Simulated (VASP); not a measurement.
# NaBeH2 (Immm) in VASP: notebook, part 2 of 2

VASP 6.6.1. The steps go on from the part before.

### Step 4. Single point, PBE

This run uses another cell than the first one, of 11.27 Å³/atom.

Input file INCAR:

```
  PREC = Accurate
  ENCUT = 520
  EDIFF = 1E-6
  ISMEAR = 0
  SIGMA = 0.1
  LREAL = False
  LASPH = True
  NELM = 100
  ALGO = Normal
  ISIF = 2
  LWAVE = False
  LCHARG = False
  GGA = PE
  NBANDS = 14
```

Input file KPOINTS:

```
Automatic mesh
0
Gamma
  6 6 6
```

Input file POSCAR:

```
NaBeH2
1.0
   -2.9765424916      1.1532726752      3.2821992829
    2.9765424916     -1.1532726752      3.2821992829
    2.9765424916      1.1532726752     -3.2821992829
Na Be H
1 1 2
Direct
    0.0000000000      0.0000000000      0.0000000000
    0.0000000000      0.5000000000      0.5000000000
    0.3378879680      0.3378879680      0.0000000000
    0.6621120320      0.6621120320      0.0000000000
```

Potentials or basis: VASP PAW PBE potentials, release 64 (Na_pv, Be, H).

On the command line:

```
$ cat potpaw_PBE.64/Na_pv/POTCAR potpaw_PBE.64/Be/POTCAR potpaw_PBE.64/H/POTCAR > POTCAR
$ mpirun -np 1 vasp_std > vasp.out
```

OUTCAR:

```text
PREC = Accurate
   ENCUT = 520
   EDIFF = 1E-6
   ISMEAR = 0
   LREAL = False
   LASPH = True
   NELM = 100
   ISIF = 2
   GGA = PE

 ion  position               nearest neighbor table
   1  0.000  0.000  0.000-
   2  0.000  0.500  0.500-   4 1.57   3 1.57   4 1.57   3 1.57
   3  0.338  0.338  0.000-   2 1.57   2 1.57
   4  0.662  0.662  0.000-   2 1.57   2 1.57

  LATTYP: Found a body centered orthorhombic cell.
 ALAT       =     2.3065453504
 B/A-ratio  =     2.5809529313
 C/A-ratio  =     2.8459872097
[... 606 lines left out ...]
  Direction    XX          YY          ZZ          XY          YZ          ZX
  --------------------------------------------------------------------------------------
  -------------------------------------------------------------------------------------
  Total       -0.0023336      0.0015287     -0.0135774     -0.0000000      0.0000000      0.0000000
  in kB       -0.0829613      0.0543469     -0.4826799     -0.0000000      0.0000000      0.0000000
  external PRESSURE =      -0.1704315 kB  Pullay stress =       0.0000000 kB

 VOLUME and BASIS-vectors are now :
 -----------------------------------------------------------------------------
  energy-cutoff  :      520.00
  volume of cell :       45.07
      direct lattice vectors                 reciprocal lattice vectors
    -2.976542492  1.153272675  3.282199283     0.000000000  0.433548814  0.152336881
     2.976542492 -1.153272675  3.282199283     0.167980132  0.000000000  0.152336881
     2.976542492  1.153272675 -3.282199283     0.167980132  0.433548814  0.000000000

 POSITION                                       TOTAL-FORCE (eV/Angst)
 -----------------------------------------------------------------------------------
      0.00000      0.00000      0.00000         0.000000     -0.000000      0.000000
      2.97654      0.00000      0.00000         0.000000     -0.000000      0.000000
      0.00000      0.00000      2.21803        -0.000000      0.000000     -0.001347
      0.00000      0.00000      4.34637         0.000000     -0.000000      0.001347
 -----------------------------------------------------------------------------------
    total drift:                               -0.000000     -0.000000      0.000000

  FREE ENERGIE OF THE ION-ELECTRON SYSTEM (eV)
  ---------------------------------------------------
  free  energy   TOTEN  =       -10.5638571250 eV

  energy  without entropy=      -10.5623566267  energy(sigma->0) =      -10.56310688
```

Wall time 13 s (1 thread of Intel Xeon 6975P-C (Granite Rapids), shared host); peak memory 0.2 GiB.

What came out:

```yaml
Free_energy: -10.5639 eV
Pressure: 0.0 GPa
Band_gap_on_the_k_mesh: zero (an odd number of electrons rules out a gap without spin polarisation)
```

Levels at points of the mesh, in eV from the Fermi level:
```tsv
k point	band 2	band 3	band 4	band 5	band 6	band 7	band 8	band 9	band 10	band 11
(0.00, 0.00, 0.00)	-26.23	-25.93	-9.23	-5.42	-0.37	0.89	2.68	5.26	6.46	9.04
(0.50, 0.00, 0.00)	-26.08	-26.07	-5.88	-1.40	1.61	2.84	4.27	5.70	6.78	8.07
(0.00, 0.50, 0.00)	-26.23	-25.93	-8.65	-6.35	-1.75	2.75	3.13	4.18	7.97	10.69
(0.50, 0.50, 0.00)	-26.08	-26.07	-5.91	-1.17	1.27	3.06	3.73	5.18	7.58	9.06
(0.50, 0.50, 0.50)	-26.23	-25.93	-8.23	-6.52	-2.30	-0.72	5.96	8.98	9.96	11.34
```

Caveat: the k points lie up to 0.48 Å⁻¹ apart, too coarse for converged energies and pressures of a metal; an odd number of electrons without spin polarisation forces a metal; a magnetic or distorted state may lie lower.

### Step 5. Relaxation of cell and atoms, PBE

This run uses another cell than the first one, of 9.31 Å³/atom.

Input file INCAR:

```
ALGO = Normal
EDIFF = 1E-6
EDIFFG = -0.04
ENCUT = 600
GGA = PE
IBRION = 2
ISIF = 3
ISMEAR = 0
LASPH = T
LCHARG = F
LREAL = F
LWAVE = F
NELM = 100
NSW = 90
PREC = Accurate
SIGMA = 0.1
```

Input file KPOINTS:

```
k-points
0
Gamma
  6 6 6
```

Input file POSCAR:

```
NaBeH2
1.0
   -1.8424521800      1.9669223800      2.5679789400
    1.8424521800     -1.9669223800      2.5679789400
    1.8424521800      1.9669223800     -2.5679789400
Na Be H
1 1 2
Direct
    0.0000000000      0.0000000000      0.0000000000
    0.0000000000      0.5000000000      0.5000000000
    0.3678074200      0.3678074200      0.0000000000
    0.6321925800      0.6321925800      0.0000000000
```

On the command line:

```
$ cat potpaw_PBE.64/Na_pv/POTCAR potpaw_PBE.64/Be/POTCAR potpaw_PBE.64/H/POTCAR > POTCAR
$ mpirun -np 1 vasp_std > vasp.out
```

Run time: 2.1 min. Hardware: 1 thread of Intel Xeon 6975P-C (Granite Rapids), shared host; peak memory 0.18 GiB.

The run converged. Its results:

```
Free energy                           : -10.4864 eV
Relaxed volume                        : 10.94 Å³/atom
Relaxed cell                          : a = 4.525 Å, b = 4.525 Å, c = 4.525 Å, α = 100.20°, β = 150.55°, γ = 87.26°
Space group after relaxing (to 0.1 Å) : Immm (No. 71)
Energy gained by relaxing             : 1433.4 meV/atom
Ionic steps                           : 25
Pressure after relaxing               : -0.2 GPa
Largest force after relaxing          : 0.040 eV/Å
Band gap on the k mesh                : zero (an odd number of electrons rules out a gap without spin polarisation)
```

Forces on the atoms (eV/Å):
```
Na   0.000  0.000  0.000
Be   0.000  0.000  0.000
H    0.000  0.000  0.040
H    0.000  0.000 -0.040
```

Stress tensor (GPa, compression positive):
```
-0.54  0.00  0.00
 0.00  0.21  0.00
 0.00  0.00 -0.14
```

Step by step:
```
step  energy change (eV)  largest force (eV/Å)  pressure (GPa)  volume (Å³)
   1              0.0000                0.8390           20.97        37.23
   2             -2.5083                0.4373            6.03        43.53
   3             -3.5633                0.2088           -0.21        49.06
   4             -3.8773                0.9274           -2.99        58.28
   5             -3.9719                0.4686           -2.21        54.95
   6             -3.9682                0.4465           -2.16        54.65
   7             -4.0864                0.7928           -1.46        52.81
   8             -4.6538                1.8669            0.84        47.13
   9             -4.9964                1.3133           18.23        35.17
  10             -5.2996                1.7017            4.55        41.62
  11             -5.3950                1.5372            9.72        38.42
  12             -5.4254                1.3420            9.80        38.22
  13             -5.4465                0.8445           10.23        37.70
  14             -5.4491                0.9471           10.17        37.81
  15             -5.4893                0.8470            9.29        38.14
  16             -5.5880                0.5670            6.84        39.13
  17             -5.6979                0.0839            2.78        41.15
  18             -5.6396                0.6355           -2.90        45.32
  19             -5.7147                0.2066            0.50        42.57
  20             -5.7149                0.1790            0.72        42.42
  21             -5.7182                0.1678            0.62        42.55
  22             -5.7258                0.1370            0.31        42.94
  23             -5.7323                0.0876           -0.20        43.73
  24             -5.7323                0.0835           -0.23        43.81
  25             -5.7334                0.0397           -0.16        43.75
```

Final structure:
```cif
data_structure
_symmetry_space_group_name_H-M 'P 1'
_symmetry_Int_Tables_number 1
_cell_length_a 4.5254
_cell_length_b 4.5254
_cell_length_c 4.5254
_cell_angle_alpha 100.198
_cell_angle_beta 150.547
_cell_angle_gamma 87.260
_cell_volume 43.75
loop_
_atom_site_label
_atom_site_type_symbol
_atom_site_fract_x
_atom_site_fract_y
_atom_site_fract_z
_atom_site_occupancy
Na1 Na 0.00000 0.00000 0.00000 1
Be1 Be 0.00000 0.50000 0.50000 1
H1 H 0.33710 0.33710 0.00000 1
H2 H 0.66290 0.66290 0.00000 1
```

Levels at points of the mesh, in eV from the Fermi level:
| k point | band 3 | band 4 | band 5 | band 6 | band 7 | band 8 | band 9 |
| --- | --- | --- | --- | --- | --- | --- | --- |
| (0.00, 0.00, 0.00) | -25.93 | -9.36 | -5.44 | -0.42 | 1.06 | 2.66 | 5.24 |
| (0.50, 0.00, 0.00) | -26.08 | -5.94 | -1.48 | 1.58 | 2.82 | 4.23 | 5.67 |
| (0.00, 0.50, 0.00) | -25.93 | -8.73 | -6.45 | -1.82 | 2.68 | 3.36 | 4.43 |
| (0.50, 0.50, 0.00) | -26.08 | -5.96 | -1.22 | 1.21 | 3.00 | 3.65 | 5.15 |
| (0.50, 0.50, 0.50) | -25.93 | -8.27 | -6.65 | -2.35 | -0.73 | 6.11 | 9.30 |

Caveat: the volume moved by over 15 % at a fixed basis, so the end points are rough; an odd number of electrons without spin polarisation forces a metal; a magnetic or distorted state may lie lower.

### Step 6. The runs side by side

```csv
task,cell,k mesh,cutoff (eV),gap on the mesh (eV),pressure (GPa),largest force (eV/Å)
single point,"a = 4.562 Å, angles 150.7, 98.7, 88.7°, 4 atoms, atomic positions A",22 × 22 × 22,520,none,0.0,0.01
single point,"a = 3.723 Å, angles 120.7, 116.2, 92.8°, 4 atoms, atomic positions B",6 × 6 × 6,520,none,20.9,0.84
single point,"a = 4.579 Å, angles 98.9, 150.8, 88.4°, 4 atoms, atomic positions C",6 × 6 × 6,520,none,0.0,-
relaxation of cell and atoms,"relaxed from a = 3.723 Å, angles 120.7, 116.2, 92.8°, 4 atoms, atomic positions B",6 × 6 × 6,600,none,-0.2,0.04
```

Alike in all rows: level PBE; potentials or basis VASP PAW PBE potentials, release 64 (Na_pv, Be, H); no spin polarisation; smearing gaussian 0.1 eV.

Caveats: some runs use coarse meshes; an odd number of electrons without spin polarisation forces a metal; a magnetic or distorted state may lie lower; the stress differs along the axes, from -20 to 71 GPa (at least some runs); the volume moved by over 15 % at a fixed basis, so the end points are rough (at least some runs).

Total energies depend on the potentials used, so only differences within one code and one set of settings carry meaning.
